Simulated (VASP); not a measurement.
# Si5Pb11C4: single point with PBE

The system is Si5Pb11C4.

```xyz
20
Lattice="2.9053 3.3169 5.0553 -2.7580 -3.5617 5.1041 8.8618 -7.2700 2.7727" Properties=species:S:1:pos:R:3 pbc="T T T"
C    11.9116   -5.0313    7.9226
C     3.0404   -4.6890    6.1623
C     5.5442    0.3759    4.9795
C     2.1127   -3.9260    6.5460
Si    0.8001   -2.8893    7.2229
Si    5.6930   -2.6126    7.8015
Si    2.8270   -0.0078    8.2624
Si    4.4564   -3.6017    9.5518
Si    1.7035   -1.9321    9.2358
Pb    3.4797   -6.9436    6.9412
Pb    5.7870   -8.1354    5.0094
Pb    8.4542   -2.6339    4.4098
Pb    8.0461   -8.7942    8.0280
Pb    7.2839   -4.7179    6.8740
Pb    7.6291   -6.8879   12.4854
Pb   -2.1314   -3.7811    7.3631
Pb    4.2343   -1.6526    5.4117
Pb    4.8441   -4.9776    4.5181
Pb    1.7498    0.3304    5.7541
Pb    2.7682   -2.8346    2.4411
```

| Quantity | Value |
| --- | --- |
| Program | VASP 6.6.1 |
| Task | single point |
| Functional | PBE |
| Potentials or basis | VASP PAW PBE potentials, release 64 (C, Si, Pb_d) |
| Cutoff | 520 eV |
| k mesh | 2 × 2 × 2, shifted |
| Occupations | gaussian, width 0.1 eV |
| Spin | no spin polarisation |

| Quantity | Value |
| --- | --- |
| Pressure | 0.0 GPa |
| Largest force | 0.121 eV/Å |
| Band gap on the k mesh | 0.37 eV |

Forces in eV/Å, atoms in the order of the input:
```
C    0.016  0.006  0.004
C    0.066 -0.047 -0.019
C   -0.016  0.007 -0.023
C   -0.101  0.065  0.009
Si   0.023 -0.008  0.011
Si  -0.006 -0.001  0.007
Si   0.007 -0.012 -0.016
Si   0.029 -0.011  0.003
Si  -0.002  0.000 -0.001
Pb   0.013 -0.001  0.003
Pb   0.002  0.012  0.002
Pb  -0.005 -0.001  0.001
Pb  -0.010  0.004 -0.003
Pb  -0.003 -0.016 -0.008
Pb  -0.001  0.008 -0.003
Pb   0.000 -0.006  0.006
Pb  -0.012  0.008  0.007
Pb   0.007 -0.003  0.003
Pb   0.006 -0.014  0.005
Pb  -0.015  0.009  0.011
```

Levels at points of the mesh, in eV from the valence-band top:
```
           k point  band 91  band 92  band 93  band 94  band 95  band 96  band 97  band 98  band 99  band 100
(0.25, 0.25, 0.25)    -0.66    -0.57    -0.30    -0.12    -0.01     0.43     0.75     0.89     1.08      1.43
```

Run time: 10 min on 1 thread of Intel(R) Xeon(R) 6975P-C (Granite Rapids) (shared host), peak memory 0.59 GiB.

Caveat: spin-orbit coupling is left out, which moves the levels of the heavy elements; a shifted mesh leaves out Γ, where band edges can lie. A k mesh can miss the band edges.
